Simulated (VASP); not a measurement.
Here is a VASP 6.6.1 calculation.

The input INCAR:

```
SYSTEM = AlAs
  PREC = Accurate
  ENCUT = 500
  EDIFF = 1E-6
  ISMEAR = 0
  SIGMA = 0.1
  LREAL = .FALSE.
  LASPH = .TRUE.
  NELM = 120
  ALGO = Normal
  ISIF = 2
  LWAVE = .FALSE.
  LCHARG = .TRUE.
  GGA = PS
  LELF = .TRUE.
  LVHAR = .TRUE.
  NBANDS = 11
  GGA_COMPAT = .FALSE.
```

The input KPOINTS:

```
Automatic mesh
0
G
  8 8 8
  0 0 0
```

Contents of POSCAR:

```
AlAs
1.0
    0.0000000000      2.8304000000      2.8304000000
    2.8304000000      0.0000000000      2.8304000000
    2.8304000000      2.8304000000      0.0000000000
As Al
1 1
Direct
    0.2500000000      0.2500000000      0.2500000000
    0.0000000000      0.0000000000      0.0000000000
```

Potentials or basis: VASP PAW PBE potentials, release 64 (As, Al).

Command:

```console
$ cat potpaw_PBE.64/As/POTCAR potpaw_PBE.64/Al/POTCAR > POTCAR
$ mpirun -np 1 vasp_std > vasp.out
```

Question: Estimate the pressure.

Answer: 0.8 GPa.

Question: Predict the band gap on the k mesh.

Answer: 1.32 eV, indirect (least direct gap 1.98 eV).

Caveat: the PAW data sets were made with another functional, which shifts forces and pressure a little. A k mesh can miss the band edges.

The PBEsol single point behind this (2 atoms in its input) took 25 s on one MPI rank of Intel Xeon 8259CL. The host was shared with other jobs.
